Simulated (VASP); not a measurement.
# Si2C (P6/mmm) in VASP: notebook

Runs on Si2C. Level: PBE. Tasks: single point, relaxation of cell and atoms.

Everything below comes from runs of VASP 6.6.1. Logs are shortened: lines on timing, memory, paths and dates and some standing lists are left out, and cuts for length are marked.

### 1 The cell of the first run

It takes space group P6/mmm (No. 191, hexagonal). The conventional cell has a = 2.860 Å, b = 2.860 Å, c = 7.069 Å, α = 90.00°, β = 90.00°, γ = 120.00°. Si (site symmetry -6m2) has 3 Si at 1.65 Å within 2.2 Å. Within 4.0 Å of C (site symmetry 6/mmm) lie 6 C at 2.86 Å and 12 Si at 3.90 Å.

The cell was generated, and may not be a known phase.

### 2 Single point, PBE, collinear spin

Contents of INCAR:

```
SYSTEM = Si2C
PREC = Accurate
ENCUT = 600
EDIFF = 1E-6
ISMEAR = 0
SIGMA = 0.1
LREAL = .FALSE.
LASPH = .TRUE.
NELM = 200
ALGO = Normal
ISIF = 2
LWAVE = .FALSE.
LCHARG = .FALSE.
ISPIN = 2
MAGMOM = 0 0 1
LORBIT = 11
GGA = PE
NBANDS = 17
GGA_COMPAT = .FALSE.
```

Contents of KPOINTS:

```
Automatic mesh
0
G
  6 6 4
  0 0 0
```

Contents of POSCAR:

```
Si2C
1.0
    2.8598355300      0.0000000000      0.0000000000
   -1.4299177600      2.4766902200      0.0000000000
    0.0000000000      0.0000000000      7.0688837000
Si C
2 1
Direct
    0.3333333300      0.6666666700      0.0000000000
    0.6666666700      0.3333333300      0.0000000000
    0.0000000000      0.0000000000      0.5000000000
```

Potentials or basis: VASP PAW PBE potentials, release 64 (Si, C).

Command:

```
> cat potpaw_PBE.64/Si/POTCAR potpaw_PBE.64/C/POTCAR > POTCAR
> mpirun -np 1 vasp_std > vasp.out
```

OUTCAR:

```text
SYSTEM = Si2C
   PREC = Accurate
   ENCUT = 600
   EDIFF = 1E-6
   ISMEAR = 0
   LREAL = .FALSE.
   LASPH = .TRUE.
   NELM = 200
   ISIF = 2
   ISPIN = 2
   LORBIT = 11
   GGA = PE

 ion  position               nearest neighbor table
   1  0.333  0.667  0.000-   2 1.65   2 1.65   2 1.65
   2  0.667  0.333  0.000-   1 1.65   1 1.65   1 1.65
   3  0.000  0.000  0.500-

  LATTYP: Found a hexagonal cell.
 ALAT       =     2.8598355300
 C/A-ratio  =     2.4717798020

  Lattice vectors:

 A1 = (   2.8598355300,   0.0000000000,   0.0000000000)
 A2 = (  -1.4299177600,   2.4766902200,   0.0000000000)
 A3 = (   0.0000000000,   0.0000000000,   7.0688837000)

Analysis of symmetry for initial positions (statically):
=====================================================================
 Subroutine PRICEL returns:
 Original cell was already a primitive cell.

 Routine SETGRP: Setting up the symmetry group for a
 hexagonal supercell.

 Subroutine GETGRP returns: Found 24 space group operations
 (whereof 24 operations were pure point group operations)
 out of a pool of 24 trial point group operations.

The static configuration has the point symmetry D_6h.

Analysis of symmetry for dynamics (positions and initial velocities):
=====================================================================
 Subroutine PRICEL returns:
 Original cell was already a primitive cell.

 Routine SETGRP: Setting up the symmetry group for a
 hexagonal supercell.

 Subroutine GETGRP returns: Found 24 space group operations
 (whereof 24 operations were pure point group operations)
 out of a pool of 24 trial point group operations.

The dynamic configuration has the point symmetry D_6h.

Analysis of structural, dynamic, and magnetic symmetry:
=====================================================================
 Subroutine PRICEL returns:
 Original cell was already a primitive cell.

 Routine SETGRP: Setting up the symmetry group for a
 hexagonal supercell.

 Subroutine GETGRP returns: Found 24 space group operations
 (whereof 24 operations were pure point group operations)
 out of a pool of 24 trial point group operations.

The overall configuration has the point symmetry D_6h.

 Subroutine INISYM returns: Found 24 space group operations
 (whereof 24 operations are pure point group operations),
 and found     1 'primitive' translations

----------------------------------------------------------------------------------------

                                     Primitive cell

  volume of cell :      50.0684

  direct lattice vectors                    reciprocal lattice vectors
     2.859835530  0.000000000  0.000000000     0.349670458  0.201882332  0.000000000
    -1.429917760  2.476690220  0.000000000     0.000000000  0.403764666  0.000000000
     0.000000000  0.000000000  7.068883700     0.000000000  0.000000000  0.141465052

  length of vectors
     2.859835530  2.859835528  7.068883700     0.403764666  0.403764666  0.141465052

  position of ions in fractional coordinates (direct lattice)
     0.333333330  0.666666670  0.000000000
     0.666666670  0.333333330  0.000000000
     0.000000000  0.000000000  0.500000000

  ion indices of the primitive-cell ions
   primitive index   ion index
                 1           1
                 2           2
                 3           3

----------------------------------------------------------------------------------------

 KPOINTS: Automatic mesh

Automatic generation of k-mesh.
 Grid dimensions read from file:
 generate k-points for:    6    6    4

 Generating k-lattice:

  Cartesian coordinates                     Fractional coordinates (reciprocal lattice)
     0.058278410  0.033647055  0.000000000     0.166666667 -0.000000000  0.000000000
     0.000000000  0.067294111  0.000000000     0.000000000  0.166666667  0.000000000
     0.000000000  0.000000000  0.035366263     0.000000000  0.000000000  0.250000000

  Length of vectors
     0.067294111  0.067294111  0.035366263

  Shift w.r.t. Gamma in fractional coordinates (k-lattice)
     0.000000000  0.000000000  0.000000000

 Subroutine IBZKPT returns following result:
 ===========================================

 Found     21 irreducible k-points:

 Following reciprocal coordinates:
            Coordinates               Weight
  0.000000  0.000000  0.000000      1.000000
  0.166667  0.000000  0.000000      6.000000
  0.333333 -0.000000  0.000000      6.000000
  0.500000 -0.000000  0.000000      3.000000
  0.166667  0.166667  0.000000      6.000000
  0.333333  0.166667  0.000000     12.000000
[... 13 lines left out ...]
  0.333333  0.166667  0.500000     12.000000
  0.333333  0.333333  0.500000      2.000000
   k-points           NKPTS =     21   k-points in BZ     NKDIM =     21   number of bands    NBANDS=     17
   number of dos      NEDOS =    301   number of ions     NIONS =      3
   total plane-waves  NPLWV =  32256
   dimension x,y,z NGX =    24 NGY =   24 NGZ =   56
   dimension x,y,z NGXF=    48 NGYF=   48 NGZF=  112
   ions per type =               2   1
   NGX,Y,Z   is equivalent  to a cutoff of  13.95, 13.95, 13.17 a.u.
   NGXF,Y,Z  is equivalent  to a cutoff of  27.90, 27.90, 26.34 a.u.
 SYSTEM =  Si2C
   PREC   = accura    normal or accurate (medium, high low for compatibility)
   ISTART =      0    job   : 0-new  1-cont  2-samecut
   ICHARG =      2    charge: 1-file 2-atom 10-const
   ISPIN  =      2    spin polarized calculation?
   LNONCOLLINEAR =      F non collinear calculations
   LSORBIT =      F    spin-orbit coupling
   LASPH  =      T    aspherical Exc in radial PAW
   ENCUT  =  600.0 eV  44.10 Ry    6.64 a.u.   5.71  5.71 14.12*2*pi/ulx,y,z
   NELM   =    200;   NELMIN=  2; NELMDL= -5     # of ELM steps
   EDIFF  = 0.1E-05   stopping-criterion for ELM
   LREAL  =      F    real-space projection
   EDIFFG = 0.1E-04   stopping-criterion for IOM
   NSW    =      0    number of steps for IOM
   IBRION =     -1    ionic relax: 0-MD 1-quasi-New 2-CG
   NFREE  =      0    steps in history (QN), initial steepest desc. (CG)
   ISIF   =      2    stress and relaxation
   ISYM   =      2    0-nonsym 1-usesym 2-fastsym
   POTIM  = 0.5000    time-step for ionic-motion
   TEBEG  =    0.0;   TEEND  =   0.0 temperature during run
   PSTRESS=    0.0 pullay stress
   NELECT =      12.0000    total number of electrons
   NUPDOWN=      -1.0000    fix difference up-down
   EMIN   =  10.00;   EMAX   =-10.00  energy-range for DOS
   EFERMI =   0.00;   METHOD = LEGACY
   ISMEAR =     0;   SIGMA  =   0.10  broadening in eV -4-tet -1-fermi 0-gaus
   EFERMI_NEDOS =   21; number of points for ismear=-14 and -15
   IALGO  =     38    algorithm
   IMIX   =      4    mixing-type and parameters
     AMIX     =   0.40;   BMIX     =  1.00
     AMIX_MAG =   1.60;   BMIX_MAG =  1.00
  volume/ion in A,a.u.               =      16.69       112.63
  Fermi-wavevector in a.u.,A,eV,Ry     =   1.016906  1.921673 14.069749  1.034097
  Thomas-Fermi vector in A             =   2.150276
   LORBIT       =     11    0 simple, 1 ext, 2 COOP (PROOUT), +10 PAW based schemes
   GGA     = PE    functional components
   LHFCALC =     F    Hartree Fock is set to
   AEXX    =    0.0000 exact exchange contribution
   IVDW    =     0    specifies the selected vdW correction
   LEPSILON=     F    determine dielectric tensor
   LRPA    =     F    only Hartree local field effects (RPA)
 spin polarized calculation
 Gauss-broadening in eV      SIGMA  =   0.10
  energy-cutoff  :      600.00
  volume of cell :       50.07
 maximum number of plane-waves:      1688
 NGX is ok and might be reduce to    24

 number of electron      12.0000000 magnetization       0.4160129

 Free energy of the ion-electron system (eV)
  ---------------------------------------------------
  ext. energy  EPLUGINS =         0.00000000
  ---------------------------------------------------
  free energy    TOTEN  =         4.74090052 eV

  energy without entropy =        4.74881634  energy(sigma->0) =        4.74485843

 E-fermi :   4.1669     XC(G=0):  -9.1312

 val. band max:        4.0971036312   @ k =   0.0000   0.0000   0.0000
 cond. band min:       4.1970875484   @ k =   0.3333   0.1667   0.5000
 fundamental gap:      0.0999839173
 Fermi energy:         4.1669060433

 spin component 1

 k-point     1 :       0.0000    0.0000    0.0000
  band No.  band energies     occupation
      1     -11.4134      1.00000
      2      -5.9661      1.00000
      3      -2.0817      1.00000
      4       3.0318      1.00000
      5       5.3044      0.00000
      6       5.3044      0.00000
[... 9 lines left out ...]
     16      17.4400      0.00000
     17      18.7855      0.00000
[... 381 lines left out ...]
 k-point    21 :       0.3333    0.3333    0.5000
  band No.  band energies     occupation
      1      -4.3571      1.00000
      2      -4.3571      1.00000
      3      -3.5731      1.00000
      4      -3.2843      1.00000
      5       3.1851      1.00000
      6       3.1851      1.00000
[... 9 lines left out ...]
     16      18.3134      0.00000
     17      18.8602      0.00000
 Fermi energy:         4.1669060433

 spin component 2

 k-point     1 :       0.0000    0.0000    0.0000
  band No.  band energies     occupation
      1     -11.4205      1.00000
      2      -5.4788      1.00000
      3      -2.0613      1.00000
      4       4.0971      0.83822
      5       5.3008      0.00000
      6       5.3008      0.00000
[... 9 lines left out ...]
     16      17.4182      0.00000
     17      19.0768      0.00000
[... 381 lines left out ...]
 k-point    21 :       0.3333    0.3333    0.5000
  band No.  band energies     occupation
      1      -4.3647      1.00000
      2      -4.3647      1.00000
      3      -3.5785      1.00000
      4      -2.6365      1.00000
      5       3.3226      1.00000
      6       3.3226      1.00000
[... 9 lines left out ...]
     16      18.3928      0.00000
     17      19.0003      0.00000

------------------------ aborting loop because EDIFF is reached ----------------------------------------

  FORCE on cell =-STRESS in cart. coord.  units (eV):
  Direction    XX          YY          ZZ          XY          YZ          ZX
  --------------------------------------------------------------------------------------
  -------------------------------------------------------------------------------------
  Total       64.2948522     64.2948522     -0.7687687      0.0000001     -0.0000000     -0.0000000
  in kB     2057.4211566   2057.4211573    -24.6004306      0.0000042     -0.0000000     -0.0000000
  external PRESSURE =    1363.4139611 kB  Pullay stress =       0.0000000 kB

 VOLUME and BASIS-vectors are now :
 -----------------------------------------------------------------------------
  energy-cutoff  :      600.00
  volume of cell :       50.07
      direct lattice vectors                 reciprocal lattice vectors
     2.859835530  0.000000000  0.000000000     0.349670458  0.201882332  0.000000000
    -1.429917760  2.476690220  0.000000000     0.000000000  0.403764666  0.000000000
     0.000000000  0.000000000  7.068883700     0.000000000  0.000000000  0.141465052

 POSITION                                       TOTAL-FORCE (eV/Angst)
 -----------------------------------------------------------------------------------
     -0.00000      1.65113      0.00000         0.000000      0.000000      0.000000
      1.42992      0.82556      0.00000        -0.000000     -0.000000     -0.000000
      0.00000      0.00000      3.53444        -0.000000     -0.000000      0.000000
 -----------------------------------------------------------------------------------
    total drift:                               -0.000000      0.000000      0.000000

  FREE ENERGIE OF THE ION-ELECTRON SYSTEM (eV)
  ---------------------------------------------------
  free  energy   TOTEN  =         4.7409005248 eV

  energy  without entropy=        4.7488163405  energy(sigma->0) =        4.74485843

 total charge

# of ion       s       p       d       tot
------------------------------------------
    1        1.022   1.787   0.000   2.809
    2        1.022   1.787   0.000   2.809
    3        1.057   0.877   0.000   1.934
--------------------------------------------------
tot          3.101   4.451   0.000   7.552

 magnetization (x)

# of ion       s       p       d       tot
------------------------------------------
    1        0.001  -0.000   0.000   0.000
    2        0.001  -0.000   0.000   0.000
    3        0.007   0.207   0.000   0.215
--------------------------------------------------
tot          0.008   0.207   0.000   0.215
```

Run time: 39 s. Hardware: 1 thread of Intel Xeon 8481C, shared host; peak memory 0.21 GiB.

What came out:

- Free energy: 4.7409 eV
- Pressure: 136.3 GPa
- Net moment: 0.42 μB per cell
- Site moments: Si +0.00; C +0.21 μB
- Valence electrons inside the program's atomic spheres: Si 2.81; C 1.93

Levels at points of the mesh, in eV from the Fermi level:
Spin up:
```csv
k point,band 3,band 4,band 5,band 6,band 7,band 8,band 9,band 10
"(0.00, 0.00, 0.00)",-6.25,-1.14,1.14,1.14,2.98,2.98,3.23,4.30
"(0.50, 0.00, 0.00)",-7.79,-2.13,-1.83,-1.52,-0.74,1.04,1.95,2.56
"(0.00, 0.00, 0.50)",-5.92,-1.94,1.14,1.14,2.98,2.98,4.30,4.30
"(0.50, 0.00, 0.50)",-7.82,-2.42,-1.83,-1.11,0.06,0.10,1.95,2.56
```
Spin down:
```
           k point  band 2  band 3  band 4  band 5  band 6  band 7  band 8  band 9  band 10  band 11
(0.00, 0.00, 0.00)   -9.65   -6.23   -0.07    1.13    1.13    3.20    3.20    3.27     4.30     4.30
(0.50, 0.00, 0.00)   -9.75   -7.17   -1.98   -1.83   -1.54   -0.35    1.97    2.16     2.55     8.43
(0.00, 0.00, 0.50)   -9.72   -5.93   -1.02    1.13    1.13    3.20    3.20    4.29     4.29     4.90
(0.50, 0.00, 0.50)   -9.74   -7.20   -2.31   -1.83   -1.10    0.08    1.36    2.15     2.55     7.34
```

Caveat: the k points lie up to 0.42 Å⁻¹ apart; a moment this small can come from the mesh or the smearing.

### 3 Single point, PBE

This run uses another cell than the first one, of 12.60 Å³/atom.

Contents of INCAR:

```
PREC = Accurate
ENCUT = 600
EDIFF = 1E-6
ISMEAR = 0
SIGMA = 0.1
LREAL = F
LASPH = T
NELM = 120
ALGO = Normal
ISIF = 2
LWAVE = F
LCHARG = F
GGA = PE
NBANDS = 13
GGA_COMPAT = F
```

Contents of KPOINTS:

```
Automatic mesh
0
Gamma
  12 12 16
```

Contents of POSCAR:

```
Si2C
1.0
    4.1255158830      0.0000000000      0.0000000000
   -2.0627579415      3.5728015584      0.0000000000
    0.0000000000      0.0000000000      2.5637591202
Si C
2 1
Direct
    0.3333333333      0.6666666667      0.0000000000
    0.6666666667      0.3333333333      0.0000000000
    0.0000000000      0.0000000000      0.5000000000
```

Potentials or basis: VASP PAW PBE potentials, release 64 (Si, C).

Command:

```
> cat potpaw_PBE.64/Si/POTCAR potpaw_PBE.64/C/POTCAR > POTCAR
> mpirun -np 1 vasp_std > vasp.out
```

Wall time 47 s (1 thread of Intel Xeon 8481C, shared host); peak memory 0.23 GiB.

The run converged. Its results:

```
Free energy            : -14.4622 eV
Pressure               : -0.1 GPa
Band gap on the k mesh : zero (bands 6 and 7 overlap by 5.30 eV)
```

Levels at points of the mesh, in eV from the Fermi level:
```csv
k point,band 3,band 4,band 5,band 6,band 7,band 8,band 9,band 10
"(0.00, 0.00, 0.00)",-3.68,-3.68,-3.48,-3.48,-3.35,2.56,7.44,8.49
"(0.50, 0.00, 0.00)",-7.07,-6.13,1.63,1.93,2.40,2.97,6.01,6.18
"(0.00, 0.00, 0.50)",-2.56,-0.53,-0.53,-0.42,-0.18,-0.18,0.63,3.41
"(0.50, 0.00, 0.50)",-6.41,-5.92,-2.08,-1.51,-1.45,-1.43,3.28,6.75
```

### 4 Relaxation of cell and atoms, PBE

This run uses another cell than the first one, of 12.62 Å³/atom.

Contents of INCAR:

```
SYSTEM = Si2C
ALGO = Normal
EDIFF = 1E-7
EDIFFG = -0.04
ENCUT = 600
GGA = PE
GGA_COMPAT = .FALSE.
IBRION = 2
ISIF = 3
ISMEAR = 0
LASPH = .TRUE.
LCHARG = .FALSE.
LREAL = .FALSE.
LWAVE = .FALSE.
NELM = 120
NELMIN = 4
NSW = 90
PREC = Accurate
SIGMA = 0.1
```

Contents of KPOINTS:

```
k-points
0
G
  6 6 6
  0 0 0
```

Contents of POSCAR:

```
Si2C
1.0
    4.0279388839      0.0000000000      0.0000000000
   -2.0139694419      3.4882973983      0.0000000000
    0.0000000000      0.0000000000      2.6955502155
Si C
2 1
Direct
    0.3333333333      0.6666666667      0.0000000000
    0.6666666667      0.3333333333      0.0000000000
    0.0000000000      0.0000000000      0.5000000000
```

Command:

```
> cat potpaw_PBE.64/Si/POTCAR potpaw_PBE.64/C/POTCAR > POTCAR
> mpirun -np 1 vasp_std > vasp.out
```

Run time: 13 s. Hardware: 1 thread of Intel Xeon (Emerald Rapids), shared host; peak memory 0.16 GiB.

Results (log left out):

```
Free energy                           : -14.5197 eV
Relaxed volume                        : 12.61 Å³/atom
Relaxed cell                          : a = 3.996 Å, b = 3.996 Å, c = 2.735 Å, α = 90.00°, β = 90.00°, γ = 120.00°
Space group after relaxing (to 0.1 Å) : P6/mmm (No. 191)
Energy gained by relaxing             : 4.2 meV/atom
Ionic steps                           : 3
Pressure after relaxing               : 0.3 GPa
Band gap on the k mesh                : zero (bands 6 and 7 overlap by 4.29 eV)
```

The path:
```csv
step,energy change (eV),largest force (eV/Å),pressure (GPa),volume (Å³)
1,0.0000,0.0000,-0.11,37.87
2,-0.0122,0.0000,0.38,37.82
3,-0.0125,0.0000,0.30,37.83
```

Final structure:
```yaml
crystal:
  lattice:
    - [3.99599, 0.00000, 0.00000]
    - [-1.99800, 3.46063, 0.00000]
    - [0.00000, 0.00000, 2.73530]
  atoms:
    - { symbol: Si, position: [0.33333, 0.66667, 0.00000] }
    - { symbol: Si, position: [0.66667, 0.33333, 0.00000] }
    - { symbol: C, position: [0.00000, 0.00000, 0.50000] }
```

Levels at points of the mesh, in eV from the Fermi level:
| k point | band 4 | band 5 | band 6 | band 7 | band 8 | band 9 |
| --- | --- | --- | --- | --- | --- | --- |
| (0.00, 0.00, 0.00) | -3.33 | -3.17 | -3.17 | -2.10 | 1.09 | 5.86 |
| (0.50, 0.00, 0.00) | -5.92 | 1.88 | 2.19 | 2.28 | 2.92 | 6.16 |
| (0.00, 0.00, 0.50) | -0.72 | -0.72 | -0.63 | -0.63 | 0.06 | 1.65 |
| (0.50, 0.00, 0.50) | -6.02 | -2.06 | -1.62 | -1.55 | -1.54 | 3.87 |

Caveat: the k points lie up to 0.38 Å⁻¹ apart in the final cell, too coarse for converged energies and pressures of a metal.

(Part 1 of 2 ends here.)

The gap in the log of VASP goes by the Fermi energy; the results here count the filled bands.